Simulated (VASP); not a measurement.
A run of VASP 6.6.1:

INCAR

```
SYSTEM = GaS3
ALGO     = Normal         ! electronic algorithm
EDIFF    = 1E-6           ! SCF threshold, eV
ENCUT    = 520            ! plane-wave cutoff, eV
GGA      = PE             ! functional
ISIF     = 2              ! what is computed and relaxed
ISMEAR   = 0              ! smearing method
LASPH    = .TRUE.         ! aspherical terms in the spheres
LCHARG   = .FALSE.        ! write CHGCAR
LREAL    = .FALSE.        ! projectors in reciprocal space
LWAVE    = .FALSE.        ! write WAVECAR
NBANDS   = 41             ! bands
NELM     = 60             ! most SCF steps
PREC     = Accurate       ! precision mode
SIGMA    = 0.1            ! smearing width, eV
```

File KPOINTS:

```
k-points
0
G
  4 4 4
  0 0 0
```

The input POSCAR:

```
GaS3
1.0
    5.3228751527      0.0000000000      0.0000000000
    1.1069772461      5.2091116830      0.0000000000
    0.3505715829      0.5834166568      7.4295255704
Ga S
2 6
Direct
    0.6766541889      0.8626043796      0.0687791493
    0.2870341825      0.4546678542      0.0499523107
    0.1997664339      0.5043943880      0.7541496957
    0.6899246730      0.4373760801      0.1472306913
    0.6882506518      0.9896133682      0.7726033915
    0.0863513370      0.9013420512      0.7361502871
    0.0630292400      0.7914974028      0.2316085272
    0.3089892928      0.0585044759      0.2395259471
```

Potentials or basis: VASP PAW PBE potentials, release 64 (Ga_d, S).

Command:

```console
$ cat potpaw_PBE.64/Ga_d/POTCAR potpaw_PBE.64/S/POTCAR > POTCAR
$ mpirun -np 1 vasp_std > vasp.out
```

Hardware: 1 thread of Intel(R) Xeon(R) 6975P-C (Granite Rapids), on a shared host.

Q: How long does it take, and how much memory?

A: Run time: 3 min on 1 thread of Intel(R) Xeon(R) 6975P-C (Granite Rapids) (shared host), peak memory 0.42 GiB. Counts: scf iterations 16, k points 36.
